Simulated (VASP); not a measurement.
# ZrS (Fmmm) in VASP: further runs, part 2 of 2

VASP 6.6.1. The steps go on from the part before.

## 4. Single point, PBEsol

The input, INCAR:

```
PREC = Accurate ; ENCUT = 520
EDIFF = 1E-6 ; ISMEAR = 0
SIGMA = 0.15 ; LREAL = False
LASPH = True ; NELM = 60
ALGO = Normal ; ISIF = 2
LWAVE = False ; LCHARG = True
GGA = PS ; LELF = True
LVHAR = True ; NBANDS = 16
```

The input, KPOINTS:

```
Automatic mesh
0
Gamma
  16 16 16
```

The input, POSCAR:

```
ZrS
1.0
    0.0000000000      2.7081537772      2.4025403156
    2.6394359574      0.0000000000      2.4025403156
    2.6394359574      2.7081537772      0.0000000000
Zr S
1 1
Direct
    0.0000000000      0.0000000000      0.0000000000
    0.5000000000      0.5000000000      0.5000000000
```

Run with:

```sh
> cat potpaw_PBE.64/Zr_sv/POTCAR potpaw_PBE.64/S/POTCAR > POTCAR
> mpirun -np 1 vasp_std > vasp.out
```

Wall time 6.5 min (1 thread of Intel Xeon Platinum 8259CL at 2.50GHz (Skylake/Cascade Lake), shared host); peak memory 0.43 GiB.

The run converged. Its results:

```
Free energy            : -16.2160 eV
Pressure               : 5.9 GPa
Band gap on the k mesh : zero (bands 9 and 10 overlap by 3.05 eV)
```

Stress tensor (GPa, compression positive):
```
 -5.56   0.00   0.00
  0.00 -10.24   0.00
  0.00   0.00  33.63
```

Levels at points of the mesh, in eV from the Fermi level:
```csv
k point,band 6,band 7,band 8,band 9,band 10,band 11,band 12,band 13
"(0.00, 0.00, 0.00)",-3.61,-3.56,-3.12,-1.92,-1.63,-1.10,-0.85,-0.62
"(0.50, 0.00, 0.00)",-8.25,-6.24,-6.16,1.43,1.91,1.98,2.24,5.26
"(0.50, 0.50, 0.00)",-5.63,-4.77,-4.76,-3.62,0.98,2.26,2.55,3.16
"(0.50, 0.00, 0.50)",-6.57,-4.27,-3.98,-3.67,0.22,2.37,2.72,3.20
"(0.00, 0.50, 0.50)",-6.43,-4.36,-4.09,-3.62,0.27,2.19,2.87,3.20
```

Caveat: the cell differs from its parent crystal (strain +e along x and -e along y -0.0133, strain +e along z and -e/2 along x and y -0.0700); the stress differs along the axes, from -10 to 34 GPa; the PAW data sets were made with another functional, which shifts forces and pressure a little.

## 5. Single point, PBEsol

The input, INCAR:

```
ALGO = Normal
EDIFF = 1E-6
ENCUT = 520
GGA = PS
ISIF = 2
ISMEAR = 0
LASPH = True
LCHARG = True
LELF = True
LREAL = False
LVHAR = True
LWAVE = False
NBANDS = 16
NELM = 80
PREC = Accurate
SIGMA = 0.15
```

The input, KPOINTS:

```
k-points
0
Gamma
  16 16 16
```

The input, POSCAR:

```
ZrS
1.0
    0.0000000000      2.6263899052      2.7040203745
    2.4197197705      0.0000000000      2.7040203745
    2.4197197705      2.6263899052      0.0000000000
Zr S
1 1
Direct
    0.0000000000      0.0000000000      0.0000000000
    0.5000000000      0.5000000000      0.5000000000
```

Run with:

```sh
> cat potpaw_PBE.64/Zr_sv/POTCAR potpaw_PBE.64/S/POTCAR > POTCAR
> mpirun -np 1 vasp_std > vasp.out
```

Wall time 6.3 min (1 thread of Intel Xeon Platinum 8259CL at 2.50GHz (Skylake/Cascade Lake), shared host); peak memory 0.42 GiB.

It converged, with:

| Item | Value |
| --- | --- |
| Free energy | -16.2727 eV |
| Pressure | 4.9 GPa |
| Band gap on the k mesh | zero (bands 9 and 10 overlap by 3.02 eV) |

Stress tensor (GPa, compression positive):
```
29.22  0.00  0.00
 0.00 -4.45  0.00
 0.00  0.00 -9.98
```

Levels at points of the mesh, in eV from the Fermi level:
```
           k point  band 5  band 6  band 7  band 8  band 9  band 10  band 11  band 12  band 13  band 14
(0.00, 0.00, 0.00)  -16.03   -3.61   -3.55   -3.18   -1.92    -1.59    -1.07    -0.81    -0.71     2.87
(0.50, 0.00, 0.00)  -14.19   -8.25   -6.23   -6.16    1.44     1.90     1.93     2.19     5.29     5.43
(0.50, 0.50, 0.00)  -15.22   -6.57   -4.28   -4.04   -3.69     0.25     2.39     2.71     3.17     3.93
(0.50, 0.00, 0.50)  -15.18   -6.41   -4.39   -4.16   -3.63     0.31     2.20     2.87     3.17     4.00
(0.00, 0.50, 0.50)  -15.11   -5.72   -4.75   -4.74   -3.63     0.93     2.26     2.58     3.13     3.95
```

Caveat: the cell differs from its parent crystal (strain +e along x and -e along y -0.0400, strain +e along z and -e/2 along x and y +0.0467); the stress differs along the axes, from -10 to 29 GPa; the PAW data sets were made with another functional, which shifts forces and pressure a little.

## 6. Single point, PBEsol

The input, INCAR:

```
PREC     = Accurate       # precision mode
ENCUT    = 520            # plane-wave cutoff, eV
EDIFF    = 1E-6           # SCF threshold, eV
ISMEAR   = 0              # smearing method
SIGMA    = 0.15           # smearing width, eV
LREAL    = F              # projectors in reciprocal space
LASPH    = T              # aspherical terms in the spheres
NELM     = 100            # most SCF steps
ALGO     = Normal         # electronic algorithm
ISIF     = 2              # what is computed and relaxed
LWAVE    = F              # write WAVECAR
LCHARG   = F              # write CHGCAR
GGA      = PS             # functional
NBANDS   = 16             # bands
```

The input, KPOINTS:

```
Automatic mesh
0
Gamma
  16 16 16
```

The input, POSCAR:

```
ZrS
1.0
    0.0000000000      2.7427710248      2.4025403156
    2.6048187099      0.0000000000      2.4025403156
    2.6048187099      2.7427710248      0.0000000000
Zr S
1 1
Direct
    0.0000000000      0.0000000000      0.0000000000
    0.5000000000      0.5000000000      0.5000000000
```

Potentials or basis: VASP PAW PBE potentials, release 64 (Zr_sv, S).

Run with:

```sh
> cat potpaw_PBE.64/Zr_sv/POTCAR potpaw_PBE.64/S/POTCAR > POTCAR
> mpirun -np 1 vasp_std > vasp.out
```

It took 5.5 min on 1 thread of Intel Xeon Platinum 8259CL at 2.50GHz (Skylake/Cascade Lake), shared host; peak memory 0.43 GiB.

It converged, with:

```yaml
Free_energy: -16.1974 eV
Pressure: 6.5 GPa
Band_gap_on_the_k_mesh: zero (bands 9 and 10 overlap by 3.04 eV)
```

Stress tensor (GPa, compression positive):
```
 -2.49   0.00   0.00
  0.00 -11.77   0.00
  0.00   0.00  33.68
```

Levels at points of the mesh, in eV from the Fermi level:
```csv
k point,band 5,band 6,band 7,band 8,band 9,band 10,band 11,band 12,band 13,band 14
"(0.00, 0.00, 0.00)",-16.03,-3.63,-3.52,-3.13,-2.06,-1.48,-1.23,-0.75,-0.62,3.05
"(0.50, 0.00, 0.00)",-14.16,-8.25,-6.25,-6.17,1.44,1.90,1.99,2.25,5.11,5.40
"(0.50, 0.50, 0.00)",-15.11,-5.63,-4.76,-4.74,-3.62,0.96,2.11,2.69,3.18,4.03
"(0.50, 0.00, 0.50)",-15.24,-6.63,-4.21,-3.93,-3.70,0.20,2.43,2.66,3.20,4.01
"(0.00, 0.50, 0.50)",-15.18,-6.35,-4.40,-4.14,-3.59,0.30,2.08,2.95,3.22,4.13
```

Caveat: the cell differs from its parent crystal (strain +e along x and -e along y -0.0267, strain +e along z and -e/2 along x and y -0.0700); the stress differs along the axes, from -12 to 34 GPa; the PAW data sets were made with another functional, which shifts forces and pressure a little.

## 7. Overview

| cell | gap on the mesh (eV) | pressure (GPa) |
| --- | --- | --- |
| a = 3.792, b = 3.654, c = 3.529 Å, angles 63.7, 59.8, 56.5°, 2 atoms | none | 7.7 |
| a = 3.745, b = 3.699, c = 3.526 Å, angles 62.4, 61.1, 56.5°, 2 atoms | none | 5.1 |
| a = 3.620, b = 3.569, c = 3.782 Å, angles 58.9, 57.6, 63.5°, 2 atoms | none | 5.9 |
| a = 3.770, b = 3.629, c = 3.571 Å, angles 63.1, 59.2, 57.7°, 2 atoms | none | 4.9 |
| a = 3.646, b = 3.544, c = 3.783 Å, angles 59.6, 56.9, 63.5°, 2 atoms | none | 6.5 |

Alike in all rows: task single point; level PBEsol; potentials or basis VASP PAW PBE potentials, release 64 (Zr_sv, S); no spin polarisation; k mesh 16 × 16 × 16; cutoff (eV) 520; smearing gaussian 0.15 eV.

Caveats: the PAW data sets were made with another functional, which shifts forces and pressure a little; the stress differs along the axes, from -13 to 37 GPa (at least some runs); the stress differs along the axes, from -13 to 20 GPa (at least some runs); the stress differs along the axes, from -10 to 34 GPa (at least some runs); the stress differs along the axes, from -10 to 29 GPa (at least some runs); the stress differs along the axes, from -12 to 34 GPa (at least some runs).

Absolute energies hang on the potentials; compare differences alone.
